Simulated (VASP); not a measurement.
Set up this calculation in VASP 6.6.1, as the native input.

```
Task                    : single point
Functional              : PBE
Potentials or basis     : VASP PAW PBE potentials, release 64 (Pb_d, O)
Cutoff                  : 520 eV
k mesh                  : 6 × 6 × 8
Occupations             : gaussian, width 0.05 eV
Spin                    : no spin polarisation
Dipole correction       : no
k mesh for the DOS      : 9 × 9 × 12
Occupations for the DOS : tetrahedron
Further INCAR settings  : ALGO = Normal; EDIFF = 1e-06; NBANDS = 35
```

PbO2:

```
Pb O
1.0
     4.95770    0.00000    0.00000
     0.00000    4.95770    0.00000
     0.00000    0.00000    3.38790
Pb O
2 4
Direct
  0.00000 0.00000 0.00000
  0.50000 0.50000 0.50000
  0.30720 0.30720 0.00000
  0.19280 0.80720 0.50000
  0.69280 0.69280 0.00000
  0.80720 0.19280 0.50000
```

One way to write it, as run:

POSCAR

```
PbO2
1.0
    4.9577000000      0.0000000000      0.0000000000
    0.0000000000      4.9577000000      0.0000000000
    0.0000000000      0.0000000000      3.3879000000
Pb O
2 4
Direct
    0.0000000000      0.0000000000      0.0000000000
    0.5000000000      0.5000000000      0.5000000000
    0.3072000000      0.3072000000      0.0000000000
    0.1928000000      0.8072000000      0.5000000000
    0.6928000000      0.6928000000      0.0000000000
    0.8072000000      0.1928000000      0.5000000000
```

INCAR.step1

```
ALGO = Normal
EDIFF = 1E-6
ENCUT = 520
GGA = PE
ISIF = 2
ISMEAR = 0
LASPH = T
LCHARG = T
LREAL = F
LWAVE = F
NBANDS = 35
NELM = 100
PREC = Accurate
SIGMA = 0.05
```

KPOINTS.step1

```
k-points
0
Gamma
  6 6 8
```

INCAR.step2

```
ALGO = Normal
EDIFF = 1E-6
ENCUT = 520
GGA = PE
ICHARG = 11
ISIF = 2
ISMEAR = -5
LASPH = T
LCHARG = F
LORBIT = 11
LREAL = F
LWAVE = F
NBANDS = 35
NEDOS = 1001
NELM = 100
PREC = Accurate
SIGMA = 0.05
```

KPOINTS.step2

```
k-points
0
Gamma
  9 9 12
```

Potentials or basis: VASP PAW PBE potentials, release 64 (Pb_d, O).

Run with:

```sh
$ cat potpaw_PBE.64/Pb_d/POTCAR potpaw_PBE.64/O/POTCAR > POTCAR
$ cp INCAR.step1 INCAR
$ cp KPOINTS.step1 KPOINTS
$ mpirun -np 1 vasp_std > vasp.out
$ cp INCAR.step2 INCAR
$ cp KPOINTS.step2 KPOINTS
$ mpirun -np 1 vasp_std > vasp.out
```

It gave:

```json
{"Valence electrons inside the program's atomic spheres": "Pb 11.88; O 4.99"}
```

Run time: 6.6 min on 1 thread of Oxide Virtual Turin-like Processor, with other jobs on the host, peak memory 0.33 GiB.
